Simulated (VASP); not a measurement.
# ZrS2 in VASP: single point with PBE+D3(BJ)

Aim: the single point of ZrS2 with PBE+D3(BJ).

Everything below comes from runs of VASP 6.6.1. Logs are shortened: lines on timing, memory, paths and dates and some standing lists are left out, and cuts for length are marked.

## (1) The cell of the first run

The cell holds a slab with vacuum, 9 atoms: a = 6.319 Å, b = 6.319 Å, c = 21.100 Å, α = 90.00°, β = 90.00°, γ = 120.00°.

## (2) Single point, PBE+D3(BJ)

INCAR

```
ALGO = Normal
DIPOL = 0.5 0.5 0.423
EDIFF = 1E-6
ENCUT = 400
GGA = PE
GGA_COMPAT = False
IDIPOL = 3
ISIF = 2
ISMEAR = 0
IVDW = 12
LASPH = True
LCHARG = False
LDIPOL = True
LREAL = False
LWAVE = False
NBANDS = 46
NELM = 120
NELMDL = -8
PREC = Accurate
SIGMA = 0.04
```

KPOINTS

```
k-points
0
Gamma
  6 6 1
```

POSCAR

```
ZrS2
1.0
    0.0000000287      6.3192973202      0.0000000000
   -5.4726720277     -3.1596486353      0.0000000000
    0.0000000000      0.0000000000     21.1000000000
S Zr
6 3
Direct
    0.6666670000      0.6666670000      0.3541276362
    0.3342819706      1.0006298933      0.3541274486
    1.0003390308      0.3343158032      0.3541283215
    0.3330577906      0.3335128118      0.4924429774
    1.0007967540      0.6679324371      0.4924524914
    0.6674493482      1.0001749662      0.4924416758
    0.3337596260      0.6672007833      0.4233515911
    0.0004274127      0.0005365914      0.4229994641
    0.6671009299      0.3338720720      0.4230618612
```

Potentials or basis: VASP PAW PBE potentials, release 64 (S, Zr_sv).

Launch:

```
$ cat potpaw_PBE.64/S/POTCAR potpaw_PBE.64/Zr_sv/POTCAR > POTCAR
$ mpirun -np 1 vasp_std > vasp.out
```

OUTCAR:

```text
EDIFF = 1E-6
   ENCUT = 400
   GGA = PE
   ISIF = 2
   ISMEAR = 0
   IVDW = 12
   LASPH = True
   LREAL = False
   NELM = 120
   NELMDL = -8
   PREC = Accurate
 IVDW          = 12

 ion  position               nearest neighbor table
   1  0.667  0.667  0.354-   9 2.56   8 2.56   7 2.56
   2  0.334  0.001  0.354-   9 2.56   8 2.56   7 2.56
   3  0.000  0.334  0.354-   9 2.56   8 2.56   7 2.56
   4  0.333  0.334  0.492-   7 2.56   8 2.56   9 2.57
   5  0.001  0.668  0.492-   7 2.56   8 2.56   9 2.57
   6  0.667  0.000  0.492-   7 2.56   8 2.56   9 2.57
   7  0.334  0.667  0.423-   6 2.56   4 2.56   5 2.56   3 2.56   2 2.56   1 2.56   9 3.65   8 3.65
                             8 3.65   8 3.65   9 3.65   9 3.65
   8  0.000  0.001  0.423-   2 2.56   1 2.56   3 2.56   6 2.56   4 2.56   5 2.56   9 3.65   9 3.65
                             7 3.65   7 3.65   7 3.65   9 3.65
   9  0.667  0.334  0.423-   1 2.56   3 2.56   2 2.56   4 2.57   6 2.57   5 2.57   7 3.65   8 3.65
                             8 3.65   7 3.65   7 3.65   8 3.65

  LATTYP: Found a hexagonal cell.
 ALAT       =     6.3192973202
 C/A-ratio  =     3.3389788343

  Lattice vectors:

 A1 = (   0.0000000287,   6.3192973202,   0.0000000000)
 A2 = (  -5.4726720277,  -3.1596486353,   0.0000000000)
 A3 = (   0.0000000000,   0.0000000000,  21.1000000000)

Analysis of symmetry for initial positions (statically):
=====================================================================
 Subroutine PRICEL returns:
 Original cell was already a primitive cell.

 Routine SETGRP: Setting up the symmetry group for a
 hexagonal supercell.

 Subroutine GETGRP returns: Found  1 space group operations
 (whereof  1 operations were pure point group operations)
 out of a pool of 24 trial point group operations.

The static configuration has the point symmetry C_1 .

Analysis of symmetry for dynamics (positions and initial velocities):
=====================================================================
 Subroutine PRICEL returns:
 Original cell was already a primitive cell.

 Routine SETGRP: Setting up the symmetry group for a
 hexagonal supercell.

 Subroutine GETGRP returns: Found  1 space group operations
 (whereof  1 operations were pure point group operations)
 out of a pool of 24 trial point group operations.

The dynamic configuration has the point symmetry C_1 .

 Subroutine INISYM returns: Found  1 space group operations
 (whereof  1 operations are pure point group operations),
 and found     1 'primitive' translations

----------------------------------------------------------------------------------------

                                     Primitive cell

  volume of cell :     729.7106

  direct lattice vectors                    reciprocal lattice vectors
     0.000000029  6.319297320  0.000000000    -0.091363048  0.158245443  0.000000000
    -5.472672028 -3.159648635  0.000000000    -0.182726098  0.000000001  0.000000000
     0.000000000  0.000000000 21.100000000     0.000000000  0.000000000  0.047393365

  length of vectors
     6.319297320  6.319297320 21.100000000     0.182726098  0.182726098  0.047393365

  position of ions in fractional coordinates (direct lattice)
     0.666667000  0.666667000  0.354127636
     0.334281971  0.000629893  0.354127449
     0.000339031  0.334315803  0.354128321
     0.333057791  0.333512812  0.492442977
     0.000796754  0.667932437  0.492452491
     0.667449348  0.000174966  0.492441676
     0.333759626  0.667200783  0.423351591
     0.000427413  0.000536591  0.422999464
     0.667100930  0.333872072  0.423061861

  ion indices of the primitive-cell ions
   primitive index   ion index
                 1           1
                 2           2
                 3           3
                 4           4
                 5           5
                 6           6
                 7           7
                 8           8
                 9           9

----------------------------------------------------------------------------------------

 KPOINTS: k-points

Automatic generation of k-mesh.
 Grid dimensions read from file:
 generate k-points for:    6    6    1

 Generating k-lattice:

  Cartesian coordinates                     Fractional coordinates (reciprocal lattice)
    -0.015227175  0.026374240  0.000000000     0.166666667  0.000000000  0.000000000
    -0.030454350  0.000000000  0.000000000     0.000000000  0.166666667  0.000000000
     0.000000000  0.000000000  0.047393365     0.000000000  0.000000000  1.000000000

  Length of vectors
     0.030454350  0.030454350  0.047393365

  Shift w.r.t. Gamma in fractional coordinates (k-lattice)
     0.000000000  0.000000000  0.000000000

 Subroutine IBZKPT returns following result:
 ===========================================

 Found     20 irreducible k-points:

 Following reciprocal coordinates:
            Coordinates               Weight
  0.000000  0.000000  0.000000      1.000000
  0.166667 -0.000000  0.000000      2.000000
 -0.000000  0.166667  0.000000      2.000000
 -0.166667  0.166667  0.000000      2.000000
  0.333333 -0.000000  0.000000      2.000000
 -0.000000  0.333333  0.000000      2.000000
[... 12 lines left out ...]
  0.500000 -0.166667  0.000000      2.000000
  0.333333  0.333333  0.000000      2.000000
   k-points           NKPTS =     20   k-points in BZ     NKDIM =     20   number of bands    NBANDS=     46
   number of dos      NEDOS =    301   number of ions     NIONS =      9
   total plane-waves  NPLWV = 246960
   dimension x,y,z NGX =    42 NGY =   42 NGZ =  140
   dimension x,y,z NGXF=    84 NGYF=   84 NGZF=  280
   ions per type =               6   3
   NGX,Y,Z   is equivalent  to a cutoff of  11.05, 11.05, 11.03 a.u.
   NGXF,Y,Z  is equivalent  to a cutoff of  22.10, 22.10, 22.06 a.u.
 SYSTEM =  unknown system
   PREC   = accura    normal or accurate (medium, high low for compatibility)
   ISTART =      0    job   : 0-new  1-cont  2-samecut
   ICHARG =      2    charge: 1-file 2-atom 10-const
   ISPIN  =      1    spin polarized calculation?
   LNONCOLLINEAR =      F non collinear calculations
   LSORBIT =      F    spin-orbit coupling
   LASPH  =      T    aspherical Exc in radial PAW
   ENCUT  =  400.0 eV  29.40 Ry    5.42 a.u.  10.31 10.31 34.41*2*pi/ulx,y,z
   NELM   =    120;   NELMIN=  2; NELMDL= -8     # of ELM steps
   EDIFF  = 0.1E-05   stopping-criterion for ELM
   LREAL  =      F    real-space projection
   EDIFFG = 0.1E-04   stopping-criterion for IOM
   NSW    =      0    number of steps for IOM
   IBRION =     -1    ionic relax: 0-MD 1-quasi-New 2-CG
   NFREE  =      0    steps in history (QN), initial steepest desc. (CG)
   ISIF   =      2    stress and relaxation
   ISYM   =      2    0-nonsym 1-usesym 2-fastsym
   POTIM  = 0.5000    time-step for ionic-motion
   TEBEG  =    0.0;   TEEND  =   0.0 temperature during run
   PSTRESS=    0.0 pullay stress
   NELECT =      72.0000    total number of electrons
   NUPDOWN=      -1.0000    fix difference up-down
   EMIN   =  10.00;   EMAX   =-10.00  energy-range for DOS
   EFERMI =   0.00;   METHOD = LEGACY
   ISMEAR =     0;   SIGMA  =   0.04  broadening in eV -4-tet -1-fermi 0-gaus
   EFERMI_NEDOS =   21; number of points for ismear=-14 and -15
   IALGO  =     38    algorithm
   IMIX   =      4    mixing-type and parameters
     AMIX     =   0.40;   BMIX     =  1.00
     AMIX_MAG =   1.60;   BMIX_MAG =  1.00
  volume/ion in A,a.u.               =      81.08       547.15
  Fermi-wavevector in a.u.,A,eV,Ry     =   0.756488  1.429555  7.786264  0.572274
  Thomas-Fermi vector in A             =   1.854620
   LORBIT       =      0    0 simple, 1 ext, 2 COOP (PROOUT), +10 PAW based schemes
   GGA     = PE    functional components
   LHFCALC =     F    Hartree Fock is set to
   AEXX    =    0.0000 exact exchange contribution
   IVDW    =    12    specifies the selected vdW correction
   LEPSILON=     F    determine dielectric tensor
   LRPA    =     F    only Hartree local field effects (RPA)
 non-spin polarized calculation
 Gauss-broadening in eV      SIGMA  =   0.04
  energy-cutoff  :      400.00
  volume of cell :      729.71
 maximum number of plane-waves:     13284
 NGX is ok and might be reduce to    42
   NGX = 21   NGY = 21   NGZ = 69

 dipolmoment           0.000000      0.000000     -0.000000 electrons x Angstroem

 number of electron      72.0000024 magnetization

 dipolmoment           0.000000      0.000000      0.003827 electrons x Angstroem

 Free energy of the ion-electron system (eV)
  ---------------------------------------------------
  ext. energy  EPLUGINS =         0.00000000
  ---------------------------------------------------
  free energy    TOTEN  =       -64.27923752 eV

  energy without entropy =      -64.27923752  energy(sigma->0) =      -64.27923752

 E-fermi :  -3.0875     XC(G=0):  -3.1277

 val. band max:       -3.3365997143   @ k =   0.0000   0.0000   0.0000
 cond. band min:      -2.2367417696   @ k =   0.0000   0.5000   0.0000
 fundamental gap:      1.0998579447
 Fermi energy:        -3.0874655487

 k-point     1 :       0.0000    0.0000    0.0000
  band No.  band energies     occupation
      1     -52.1945      2.00000
      2     -52.1728      2.00000
      3     -52.1698      2.00000
      4     -30.2919      2.00000
      5     -30.2919      2.00000
      6     -30.2894      2.00000
[... 38 lines left out ...]
     45      -0.1613      0.00000
     46       1.8931      0.00000

 k-point     2 :       0.1667   -0.0000    0.0000
  band No.  band energies     occupation
      1     -52.1928      2.00000
      2     -52.1737      2.00000
      3     -52.1707      2.00000
      4     -30.3348      2.00000
      5     -30.3225      2.00000
      6     -30.2563      2.00000
[... 874 lines left out ...]
 k-point    20 :       0.3333    0.3333    0.0000
  band No.  band energies     occupation
      1     -52.1820      2.00000
      2     -52.1784      2.00000
      3     -52.1768      2.00000
      4     -30.3106      2.00000
      5     -30.3099      2.00000
      6     -30.3085      2.00000
[... 38 lines left out ...]
     45       0.1462      0.00000
     46       1.8831      0.00000

------------------------ aborting loop because EDIFF is reached ----------------------------------------

 vacuum level on the upper side and lower side of the slab       (xc-potential included)        -0.097        -0.119

 Edisp (eV)   -2.21215

 E8    (eV) :    -1.0031

  FORCE on cell =-STRESS in cart. coord.  units (eV):
  Direction    XX          YY          ZZ          XY          YZ          ZX
  --------------------------------------------------------------------------------------
  -------------------------------------------------------------------------------------
  Total      -0.14783    -0.14731    -0.10962     0.00013    -0.00078     0.00042
  in kB      -0.32458    -0.32345    -0.24069     0.00027    -0.00172     0.00093
  external pressure =       -0.30 kB  Pullay stress =        0.00 kB

 VOLUME and BASIS-vectors are now :
 -----------------------------------------------------------------------------
  energy-cutoff  :      400.00
  volume of cell :      729.71
      direct lattice vectors                 reciprocal lattice vectors
     0.000000029  6.319297320  0.000000000    -0.091363048  0.158245443  0.000000000
    -5.472672028 -3.159648635  0.000000000    -0.182726098  0.000000001  0.000000000
     0.000000000  0.000000000 21.100000000     0.000000000  0.000000000  0.047393365

 POSITION                                       TOTAL-FORCE (eV/Angst)
 -----------------------------------------------------------------------------------
     -3.64845      2.10643      7.47209        -0.013599      0.000193     -0.029743
     -0.00345      2.11044      7.47209         0.006173     -0.011351     -0.029652
     -1.82960     -1.05418      7.47211         0.007397      0.011371     -0.029903
     -1.82521      1.05091     10.39055        -0.002325      0.026512     -0.020639
     -3.65538     -2.10540     10.39075         0.024867     -0.011506     -0.022184
     -0.00096      4.21726     10.39052        -0.022279     -0.015335     -0.020436
     -3.65137      0.00101      8.93272        -0.000238     -0.000151      0.038650
     -0.00294      0.00101      8.92529         0.000215      0.000357      0.036617
     -1.82717      3.16069      8.92661        -0.000211     -0.000090      0.077290
 -----------------------------------------------------------------------------------
    total drift:                                0.000600     -0.000209     -0.000223

  FREE ENERGIE OF THE ION-ELECTRON SYSTEM (eV)
  ---------------------------------------------------
  free  energy   TOTEN  =       -66.4913858691 eV

  energy  without entropy=      -66.4913858691  energy(sigma->0) =      -66.49138587

 vacuum level on the upper side and lower side of the slab         3.000         2.978
```

Run time: 19 min. Hardware: 1 thread of Intel Xeon 8259CL, shared host; peak memory 0.72 GiB.

Results:

- Free energy: -66.4914 eV
- Largest force: 0.077 eV/Å
- Band gap on the k mesh: 1.10 eV
- Dispersion energy per atom: -0.246 eV

Forces on the atoms (eV/Å):
```
S   -0.014  0.000 -0.030
S    0.006 -0.011 -0.030
S    0.007  0.011 -0.030
S   -0.002  0.027 -0.021
S    0.025 -0.012 -0.022
S   -0.022 -0.015 -0.020
Zr   0.000  0.000  0.039
Zr   0.000  0.000  0.037
Zr   0.000  0.000  0.077
```

Levels at points of the mesh, in eV from the valence-band top:
```tsv
k point	band 32	band 33	band 34	band 35	band 36	band 37	band 38	band 39	band 40	band 41
(0.00, 0.00, 0.00)	-1.59	-1.59	-0.88	0.00	0.00	1.69	1.69	2.44	2.45	2.57
(0.50, 0.00, 0.00)	-1.54	-1.19	-0.92	-0.52	-0.52	1.10	2.09	2.09	2.35	2.36
(0.00, 0.50, 0.00)	-1.54	-1.19	-0.92	-0.52	-0.52	1.10	2.09	2.09	2.35	2.36
(0.50, 0.50, 0.00)	-1.54	-1.19	-0.92	-0.52	-0.52	1.10	2.09	2.09	2.35	2.36
```
